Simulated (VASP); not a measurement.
Input of a VASP 6.6.1 run:

Contents of INCAR:

```
SYSTEM = P
PREC     = Accurate       ! precision mode
ENCUT    = 520            ! plane-wave cutoff, eV
EDIFF    = 1E-7           ! SCF threshold, eV
ISMEAR   = 0              ! smearing method
SIGMA    = 0.1            ! smearing width, eV
LREAL    = .FALSE.        ! projectors in reciprocal space
LASPH    = .TRUE.         ! aspherical terms in the spheres
NELM     = 60             ! most SCF steps
ALGO     = Normal         ! electronic algorithm
ISIF     = 2              ! what is computed and relaxed
LWAVE    = .FALSE.        ! write WAVECAR
LCHARG   = .TRUE.         ! write CHGCAR
GGA      = PE             ! functional
LELF     = .TRUE.         ! ELF
LVHAR    = .TRUE.       
NBANDS   = 12             ! bands
```

The input KPOINTS:

```
Automatic mesh
0
G
  18 18 18
  0 0 0
```

POSCAR

```
P
1.0
    0.0000000000      2.7411396666      2.7411396666
    2.7411396666      0.0000000000      2.7411396666
    2.7411396666      2.7411396666      0.0000000000
P
2
Direct
    0.0000000000      0.0000000000      0.0000000000
    0.2500000000      0.2500000000      0.2500000000
```

Potentials or basis: VASP PAW PBE potentials, release 64 (P).

Run with:

```sh
$ cat potpaw_PBE.64/P/POTCAR > POTCAR
$ mpirun -np 1 vasp_std > vasp.out
```

Task: Estimate the pressure.

Result: -0.1 GPa.

Task: Estimate the band gap on the k mesh.

Result: Zero (bands 5 and 6 overlap by 2.45 eV).

The PBE single point behind this (2 atoms in its input) took 35 s on one MPI rank of Intel Xeon 6975P-C (Granite Rapids). The host was shared with other jobs, which can slow a run.
